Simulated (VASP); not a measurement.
# Cd3Te2 (R-3m) in VASP: relaxation of cell and atoms with PBE

Aim: the relaxation of cell and atoms of Cd3Te2 with PBE.

All numbers are computed with VASP 6.6.1; they aren't measurements. Logs are shortened: lines on timing, memory, paths and dates and some standing lists are left out, and cuts for length are marked.

### 1 The cell of the first run

It takes space group R-3m (No. 166, trigonal). Conventional cell: a = 8.467 Å, b = 8.467 Å, c = 7.861 Å, α = 90.00°, β = 90.00°, γ = 120.00°. Within 3.6 Å of Cd (site symmetry 2/m) lie 2 Te at 2.67 Å and 4 Cd at 3.58 Å. Within 3.5 Å of Te (site symmetry 3m) lie 3 Cd at 2.67 Å and 1 Te at 3.09 Å.

The cell was generated, and may not be a known phase.

### 2 Relaxation of cell and atoms, PBE

Input file INCAR:

```
SYSTEM = Cd3Te2
ALGO     = Normal         ! electronic algorithm
EDIFF    = 1E-7           ! SCF threshold, eV
EDIFFG   = -0.08          ! ionic threshold
ENCUT    = 500            ! plane-wave cutoff, eV
GGA      = PE             ! functional
GGA_COMPAT= .FALSE.      
IBRION   = 2              ! ionic algorithm
ISIF     = 3              ! what is computed and relaxed
ISMEAR   = 0              ! smearing method
LASPH    = .TRUE.         ! aspherical terms in the spheres
LCHARG   = .FALSE.        ! write CHGCAR
LREAL    = .FALSE.        ! projectors in reciprocal space
LWAVE    = .FALSE.        ! write WAVECAR
NELM     = 120            ! most SCF steps
NELMIN   = 4            
NSW      = 36             ! ionic steps
PREC     = Accurate       ! precision mode
SIGMA    = 0.2            ! smearing width, eV
```

Input file KPOINTS:

```
k-points
0
G
  3 3 3
  0 0 0
```

Input file POSCAR:

```
Cd3Te2
1.0
    4.2332548500      2.4440708300      2.6204346500
   -4.2332548500      2.4440708300      2.6204346500
    0.0000000000     -4.8881416600      2.6204346500
Cd Te
3 2
Direct
    0.5000000000      0.0000000000      0.5000000000
    0.5000000000      0.5000000000      0.0000000000
    0.0000000000      0.5000000000      0.5000000000
    0.1967275500      0.1967275500      0.1967275500
    0.8032724500      0.8032724500      0.8032724500
```

Potentials or basis: VASP PAW PBE potentials, release 64 (Cd, Te).

Run with:

```sh
> cat potpaw_PBE.64/Cd/POTCAR potpaw_PBE.64/Te/POTCAR > POTCAR
> mpirun -np 1 vasp_std > vasp.out
```

OUTCAR:

```text
SYSTEM = Cd3Te2
   EDIFF = 1E-7
   EDIFFG = -0.08
   ENCUT = 500
   GGA = PE
   IBRION = 2
   ISIF = 3
   ISMEAR = 0
   LASPH = .TRUE.
   LREAL = .FALSE.
   NELM = 120
   NELMIN = 4
   NSW = 36
   PREC = Accurate

 ion  position               nearest neighbor table
   1  0.500  0.000  0.500-   4 2.67   5 2.67   2 3.58   2 3.58   3 3.58   3 3.58
   2  0.500  0.500  0.000-   4 2.67   5 2.67   1 3.58   3 3.58   1 3.58   3 3.58
   3  0.000  0.500  0.500-   4 2.67   5 2.67   2 3.58   2 3.58   1 3.58   1 3.58
   4  0.197  0.197  0.197-   1 2.67   3 2.67   2 2.67   5 3.09
   5  0.803  0.803  0.803-   1 2.67   3 2.67   2 2.67   4 3.09

  LATTYP: Found a trigonal (rhomboedric) cell.
 ALAT       =     5.5462245358
 COS(alpha) =    -0.1651556068

  Lattice vectors:

 A1 = (   4.2332548500,   2.4440708300,   2.6204346500)
 A2 = (  -4.2332548500,   2.4440708300,   2.6204346500)
 A3 = (   0.0000000000,  -4.8881416600,   2.6204346500)

Analysis of symmetry for initial positions (statically):
=====================================================================
 Subroutine PRICEL returns:
 Original cell was already a primitive cell.

 Routine SETGRP: Setting up the symmetry group for a
 trigonal (rhombohedral) supercell.

 Subroutine GETGRP returns: Found 12 space group operations
 (whereof 12 operations were pure point group operations)
 out of a pool of 12 trial point group operations.

The static configuration has the point symmetry D_3d.

Analysis of symmetry for dynamics (positions and initial velocities):
=====================================================================
 Subroutine PRICEL returns:
 Original cell was already a primitive cell.

 Routine SETGRP: Setting up the symmetry group for a
 trigonal (rhombohedral) supercell.

 Subroutine GETGRP returns: Found 12 space group operations
 (whereof 12 operations were pure point group operations)
 out of a pool of 12 trial point group operations.

The dynamic configuration has the point symmetry D_3d.

 Subroutine INISYM returns: Found 12 space group operations
 (whereof 12 operations are pure point group operations),
 and found     1 'primitive' translations

----------------------------------------------------------------------------------------

                                     Primitive cell

  volume of cell :     162.6720

  direct lattice vectors                    reciprocal lattice vectors
     4.233254850  2.444070830  2.620434650     0.118112426  0.068192241  0.127205360
    -4.233254850  2.444070830  2.620434650    -0.118112426  0.068192241  0.127205360
     0.000000000 -4.888141660  2.620434650     0.000000000 -0.136384482  0.127205360

  length of vectors
     5.546224536  5.546224536  5.546224540     0.186499143  0.186499143  0.186499143

  position of ions in fractional coordinates (direct lattice)
     0.500000000  0.000000000  0.500000000
     0.500000000  0.500000000  0.000000000
     0.000000000  0.500000000  0.500000000
     0.196727550  0.196727550  0.196727550
     0.803272450  0.803272450  0.803272450

  ion indices of the primitive-cell ions
   primitive index   ion index
                 1           1
                 2           2
                 3           3
                 4           4
                 5           5

----------------------------------------------------------------------------------------

 KPOINTS: k-points

Automatic generation of k-mesh.
 Grid dimensions read from file:
 generate k-points for:    3    3    3

 Generating k-lattice:

  Cartesian coordinates                     Fractional coordinates (reciprocal lattice)
     0.039370809  0.022730747  0.042401787     0.333333333  0.000000000  0.000000000
    -0.039370809  0.022730747  0.042401787     0.000000000  0.333333333  0.000000000
     0.000000000 -0.045461494  0.042401787     0.000000000  0.000000000  0.333333333

  Length of vectors
     0.062166381  0.062166381  0.062166381

  Shift w.r.t. Gamma in fractional coordinates (k-lattice)
     0.000000000  0.000000000  0.000000000

 Subroutine IBZKPT returns following result:
 ===========================================

 Found      6 irreducible k-points:

 Following reciprocal coordinates:
            Coordinates               Weight
  0.000000  0.000000  0.000000      1.000000
  0.333333  0.000000 -0.000000      6.000000
  0.333333  0.333333  0.000000      6.000000
 -0.333333  0.333333  0.000000      6.000000
  0.333333  0.333333  0.333333      2.000000
 -0.333333  0.333333  0.333333      6.000000
   k-points           NKPTS =      6   k-points in BZ     NKDIM =      6   number of bands    NBANDS=     28
   number of dos      NEDOS =    301   number of ions     NIONS =      5
   total plane-waves  NPLWV =  64000
   dimension x,y,z NGX =    40 NGY =   40 NGZ =   40
   dimension x,y,z NGXF=    80 NGYF=   80 NGZF=   80
   ions per type =               3   2
   NGX,Y,Z   is equivalent  to a cutoff of  11.99, 11.99, 11.99 a.u.
   NGXF,Y,Z  is equivalent  to a cutoff of  23.98, 23.98, 23.98 a.u.
 SYSTEM =  Cd3Te2
   PREC   = accura    normal or accurate (medium, high low for compatibility)
   ISTART =      0    job   : 0-new  1-cont  2-samecut
   ICHARG =      2    charge: 1-file 2-atom 10-const
   ISPIN  =      1    spin polarized calculation?
   LNONCOLLINEAR =      F non collinear calculations
   LSORBIT =      F    spin-orbit coupling
   LASPH  =      T    aspherical Exc in radial PAW
   ENCUT  =  500.0 eV  36.75 Ry    6.06 a.u.  10.11 10.11 10.11*2*pi/ulx,y,z
   NELM   =    120;   NELMIN=  4; NELMDL= -5     # of ELM steps
   EDIFF  = 0.1E-06   stopping-criterion for ELM
   LREAL  =      F    real-space projection
   EDIFFG = -.8E-01   stopping-criterion for IOM
   NSW    =     36    number of steps for IOM
   IBRION =      2    ionic relax: 0-MD 1-quasi-New 2-CG
   NFREE  =      1    steps in history (QN), initial steepest desc. (CG)
   ISIF   =      3    stress and relaxation
   ISYM   =      2    0-nonsym 1-usesym 2-fastsym
   POTIM  = 0.5000    time-step for ionic-motion
   TEBEG  =    0.0;   TEEND  =   0.0 temperature during run
   PSTRESS=    0.0 pullay stress
   NELECT =      48.0000    total number of electrons
   NUPDOWN=      -1.0000    fix difference up-down
   EMIN   =  10.00;   EMAX   =-10.00  energy-range for DOS
   EFERMI =   0.00;   METHOD = LEGACY
   ISMEAR =     0;   SIGMA  =   0.20  broadening in eV -4-tet -1-fermi 0-gaus
   EFERMI_NEDOS =   21; number of points for ismear=-14 and -15
   IALGO  =     38    algorithm
   IMIX   =      4    mixing-type and parameters
     AMIX     =   0.40;   BMIX     =  1.00
     AMIX_MAG =   1.60;   BMIX_MAG =  1.00
  volume/ion in A,a.u.               =      32.53       219.55
  Fermi-wavevector in a.u.,A,eV,Ry     =   1.089894  2.059601 16.161942  1.187869
  Thomas-Fermi vector in A             =   2.226107
   LORBIT       =      0    0 simple, 1 ext, 2 COOP (PROOUT), +10 PAW based schemes
   GGA     = PE    functional components
   LHFCALC =     F    Hartree Fock is set to
   AEXX    =    0.0000 exact exchange contribution
   IVDW    =     0    specifies the selected vdW correction
   LEPSILON=     F    determine dielectric tensor
   LRPA    =     F    only Hartree local field effects (RPA)
 conjugate gradient relaxation of ions
 non-spin polarized calculation
 Gauss-broadening in eV      SIGMA  =   0.20
  energy-cutoff  :      500.00
  volume of cell :      162.67
 maximum number of plane-waves:      4143
   NGX = 21   NGY = 21   NGZ = 21

--------------------------------------- Ionic step        1  -------------------------------------------

 number of electron      47.9999992 magnetization

 Free energy of the ion-electron system (eV)
  ---------------------------------------------------
  ext. energy  EPLUGINS =         0.00000000
  ---------------------------------------------------
  free energy    TOTEN  =        -7.15107941 eV

  energy without entropy =       -7.05162693  energy(sigma->0) =       -7.10135317

------------------------ aborting loop because EDIFF is reached ----------------------------------------

  FORCE on cell =-STRESS in cart. coord.  units (eV):
  Direction    XX          YY          ZZ          XY          YZ          ZX
  --------------------------------------------------------------------------------------
  -------------------------------------------------------------------------------------
  Total        4.6884512      4.6884513      6.9122956      0.0000000     -0.0000000      0.0000000
  in kB       46.1771580     46.1771581     68.0800862      0.0000000     -0.0000000      0.0000000
  external PRESSURE =      53.4781341 kB  Pullay stress =       0.0000000 kB

 VOLUME and BASIS-vectors are now :
 -----------------------------------------------------------------------------
  energy-cutoff  :      500.00
  volume of cell :      162.67
      direct lattice vectors                 reciprocal lattice vectors
     4.233254850  2.444070830  2.620434650     0.118112426  0.068192241  0.127205360
    -4.233254850  2.444070830  2.620434650    -0.118112426  0.068192241  0.127205360
     0.000000000 -4.888141660  2.620434650     0.000000000 -0.136384482  0.127205360
[... 196 lines left out ...]
 POSITION                                       TOTAL-FORCE (eV/Angst)
 -----------------------------------------------------------------------------------
      2.19973     -1.27001      2.94856         0.000000     -0.000000      0.000000
      0.00000      2.54003      2.94856         0.000000     -0.000000     -0.000000
     -2.19973     -1.27001      2.94856        -0.000000      0.000000     -0.000000
      0.00000      0.00000      1.80105        -0.000000     -0.000000     -0.015185
      0.00000      0.00000      7.04464         0.000000      0.000000      0.015185
 -----------------------------------------------------------------------------------
    total drift:                               -0.000000      0.000000     -0.000000

  FREE ENERGIE OF THE ION-ELECTRON SYSTEM (eV)
  ---------------------------------------------------
  free  energy   TOTEN  =        -7.7152964883 eV

  energy  without entropy=       -7.6380782376  energy(sigma->0) =       -7.67668736

--------------------------------------- Ionic step        7  -------------------------------------------

 number of electron      47.9999957 magnetization

 Free energy of the ion-electron system (eV)
  ---------------------------------------------------
  ext. energy  EPLUGINS =         0.00000000
  ---------------------------------------------------
  free energy    TOTEN  =        -7.71544569 eV

  energy without entropy =       -7.63796347  energy(sigma->0) =       -7.67670458

 E-fermi :   2.1888     XC(G=0):  -8.0715

 val. band max:        2.0901653076   @ k =  -0.3333   0.3333   0.3333
 cond. band min:       2.2266728419   @ k =   0.3333   0.3333   0.3333
 fundamental gap:      0.1365075343
 Fermi energy:         2.1888306363

 k-point     1 :       0.0000    0.0000    0.0000
  band No.  band energies     occupation
      1     -10.2256      2.00000
      2      -9.2282      2.00000
      3      -7.3247      2.00000
      4      -7.3247      2.00000
      5      -7.1250      2.00000
      6      -7.0746      2.00000
[... 20 lines left out ...]
     27       4.0211      0.00000
[... 176 lines left out ...]
 POSITION                                       TOTAL-FORCE (eV/Angst)
 -----------------------------------------------------------------------------------
     -2.19752      1.26874      5.90964        -0.000000     -0.000000      0.000000
      0.00000     -2.53748      5.90964         0.000000     -0.000000      0.000000
      2.19752      1.26874      5.90964        -0.000000     -0.000000      0.000000
      0.00000      0.00000      1.80781        -0.000000      0.000000     -0.038227
      0.00000      0.00000      7.05664         0.000000     -0.000000      0.038227
 -----------------------------------------------------------------------------------
    total drift:                               -0.000000      0.000000     -0.000000

  FREE ENERGIE OF THE ION-ELECTRON SYSTEM (eV)
  ---------------------------------------------------
  free  energy   TOTEN  =        -7.7154456901 eV

  energy  without entropy=       -7.6379634657  energy(sigma->0) =       -7.67670458

 reached required accuracy - stopping structural energy minimisation
```

Run time: 3.2 min. Hardware: 1 thread of Intel Xeon (Emerald Rapids), shared host; peak memory 0.25 GiB.

What came out:

- Free energy: -7.7154 eV
- Relaxed volume: 39.54 Å³/atom
- Relaxed cell: a = 5.872 Å, b = 5.872 Å, c = 5.872 Å, α = 96.91°, β = 96.91°, γ = 96.91°
- Space group after relaxing (to 0.1 Å): R-3m (No. 166)
- Energy gained by relaxing: 112.9 meV/atom
- Ionic steps: 7
- Pressure after relaxing: 0.3 GPa
- Largest force after relaxing: 0.038 eV/Å
- Band gap on the k mesh: zero (bands 24 and 25 overlap by 0.15 eV)

Forces in eV/Å, atoms in the order of the input:
```
Cd   0.000  0.000  0.000
Cd   0.000  0.000  0.000
Cd   0.000  0.000  0.000
Te   0.000  0.000 -0.038
Te   0.000  0.000  0.038
```

Step by step:
```
step  energy change (eV)  largest force (eV/Å)  pressure (GPa)  volume (Å³)
   1              0.0000                0.1344            5.35       162.67
   2             -0.4862                0.3453            0.62       189.58
   3             -0.5030                0.4108           -0.32       198.46
   4             -0.5037                0.4005           -0.19       197.11
   5             -0.5420                0.2239           -0.06       197.40
   6             -0.5642                0.0152            0.23       197.70
   7             -0.5644                0.0382            0.27       197.72
```

Final structure:
```xyz
5
Lattice="4.3950 2.5375 2.9548 -4.3950 2.5375 2.9548 0.0000 -5.0750 2.9548" Properties=species:S:1:pos:R:3 pbc="T T T"
Cd   -2.1975    1.2687    5.9096
Cd    0.0000   -2.5375    5.9096
Cd    2.1975    1.2687    5.9096
Te    0.0000    0.0000    1.8078
Te    0.0000    0.0000    7.0566
```

Levels at points of the mesh, in eV from the Fermi level:
```tsv
k point	band 21	band 22	band 23	band 24	band 25	band 26	band 27	band 28
(0.00, 0.00, 0.00)	-3.20	-3.20	-1.49	-1.43	-0.11	-0.11	1.83	1.83
```

Caveat: the k points lie up to 0.36 Å⁻¹ apart in the final cell; the volume moved by over 15 % at a fixed basis, so the end points are rough; semilocal functionals underestimate gaps, and a narrow one can read as zero; spin-orbit coupling is left out, which moves the levels of the heavy elements; the relaxation stopped at a loose force limit of 0.08 eV/Å, so its end isn't a converged minimum.

The gap in the log of VASP goes by the Fermi energy; the results here count the filled bands.